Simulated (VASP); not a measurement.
A run of VASP 6.6.1 is set up as follows.

The input INCAR:

```
PREC = Accurate
ENCUT = 600
EDIFF = 1E-6
ISMEAR = -1
SIGMA = 0.15
LREAL = False
LASPH = True
NELM = 120
ALGO = Normal
ISIF = 2
LWAVE = False
LCHARG = True
GGA = CA
LELF = True
LVHAR = True
NBANDS = 14
GGA_COMPAT = False
```

The input KPOINTS:

```
Automatic mesh
0
Gamma
  12 12 12
```

File POSCAR:

```
AlNi
1.0
    2.8331458782      0.0000000000      0.0000000000
    0.0000000000      2.8331458782      0.0000000000
    0.0000000000      0.0000000000      2.8331458782
Al Ni
1 1
Direct
    0.5000000000      0.5000000000      0.5000000000
    0.0000000000      0.0000000000      0.0000000000
```

Potentials or basis: VASP PAW LDA potentials, release 64 (Al, Ni).

Launch:

```bash
$ cat potpaw_LDA.64/Al/POTCAR potpaw_LDA.64/Ni/POTCAR > POTCAR
$ mpirun -np 1 vasp_std > vasp.out
```

Question: Estimate the band gap on the k mesh.

Answer: Zero (an odd number of electrons rules out a gap without spin polarisation).

Question: What does it give for the pressure?

Answer: 0.4 GPa.

Spin polarisation is off, so any magnetic state and its effect on volume and gap are missing.

Time and hardware: the LDA single point behind this (2 atoms in its input) took 15 s of wall time on one MPI rank of Intel Xeon (Emerald Rapids). The host was shared with other jobs.
